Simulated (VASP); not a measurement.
## H12C5S2: single point with PBE+D3(BJ)

The system is H12C5S2.

```
CELL_PARAMETERS angstrom
8.54897 0.00000 0.00000
0.00000 8.54897 0.00000
0.00000 0.00000 8.54897
ATOMIC_POSITIONS crystal
S 0.60314 0.78039 0.29087
S 0.72742 0.48175 0.11811
S 0.45204 0.03846 0.02564
S 0.60523 0.89259 0.73097
C 0.66909 0.62967 0.20698
C 0.52453 0.96916 0.87764
C 0.95452 0.08954 0.42696
C 0.09241 0.11617 0.31744
C 0.20376 0.63129 0.69049
C 0.10611 0.60411 0.84273
C 0.04204 0.01633 0.86918
C 0.98059 0.18773 0.86107
C 0.58082 0.35430 0.56966
C 0.49156 0.24013 0.47271
H 0.97916 0.03400 0.54389
H 0.90085 0.20180 0.46502
H 0.85813 0.02906 0.37752
H 0.21580 0.08537 0.35529
H 0.07657 0.05098 0.20335
H 0.12079 0.24339 0.27450
H 0.11208 0.61891 0.59532
H 0.24995 0.74563 0.67118
H 0.29944 0.53289 0.66488
H 0.17353 0.61033 0.94835
H 0.99621 0.68405 0.85451
H 0.06272 0.48280 0.83802
H 0.03424 0.96727 0.99106
H 0.97762 0.93327 0.80175
H 0.16075 0.00850 0.83386
H 0.01782 0.24964 0.75305
H 0.85022 0.18221 0.85135
H 0.00629 0.25141 0.96801
H 0.70733 0.33143 0.58207
H 0.58253 0.47550 0.54349
H 0.53560 0.35917 0.68950
H 0.37382 0.28458 0.45024
H 0.55813 0.21488 0.36857
H 0.49484 0.11610 0.53399
```

```yaml
Program: VASP 6.6.1
Task: single point
Functional: PBE
Dispersion: D3(BJ)
Potentials_or_basis: VASP PAW PBE potentials, release 64 (S, C, H)
Cutoff: 520 eV
k_mesh: 1 × 1 × 1
Occupations: fermi-dirac, width 0.02 eV
Spin: no spin polarisation
```

```
Pressure                   : -0.9 GPa
Largest force              : 2.759 eV/Å
Band gap on the k mesh     : 3.32 eV
Dispersion energy per atom : -0.041 eV
```

Forces on the atoms (eV/Å):
```
S    0.454 -0.841 -0.276
S    0.045  0.099  0.124
S   -0.648  0.661  0.879
S   -0.283  0.254  0.510
C   -0.434  0.647  0.240
C    0.975 -0.855 -1.429
C    0.532  1.409  1.899
C    1.818  0.795 -1.871
C   -1.018 -2.427 -0.826
C   -0.938  0.362 -0.926
C   -0.586  0.814  1.579
C   -1.073 -1.200 -0.690
C    1.029 -0.159  1.915
C    0.519 -1.861  0.899
H    0.279  0.030 -0.911
H    0.260 -0.079 -0.245
H   -0.704 -0.883 -0.769
H   -1.208 -0.302  0.284
H    0.066  0.346  0.828
H   -1.072 -1.342  0.784
H    0.858 -0.067  0.301
H    0.661  0.867  0.283
H   -1.527  1.728  0.663
H    0.502  0.336  0.757
H    1.580 -0.919 -0.274
H   -0.139  0.171  0.029
H    0.096  0.446 -0.575
H   -0.712 -0.384 -0.863
H    1.256 -0.065 -0.279
H    0.185 -0.153  0.537
H    0.408  0.143  0.151
H    0.339  0.317  0.081
H   -0.134 -0.506 -0.048
H   -0.490  1.286 -1.206
H   -0.058 -0.312  0.344
H   -0.144 -0.424 -0.199
H   -0.099  0.145 -1.020
H   -0.594  1.925 -0.680
```

Stress tensor (GPa, compression positive):
```
-1.18  0.88  0.77
 0.88 -1.43  0.46
 0.77  0.46 -0.19
```

Levels at points of the mesh, in eV from the valence-band top:
```
           k point  band 41  band 42  band 43  band 44  band 45  band 46  band 47  band 48
(0.00, 0.00, 0.00)    -0.54    -0.37    -0.23     0.00     3.32     3.55     3.69     3.94
```

Run time: 88 s on 1 thread of Intel(R) Xeon(R) Processor (Emerald Rapids), with other jobs on the host, peak memory 0.53 GiB.

Caveat: the k points lie up to 0.73 Å⁻¹ apart; the atoms stand as in a frame of molecular dynamics.
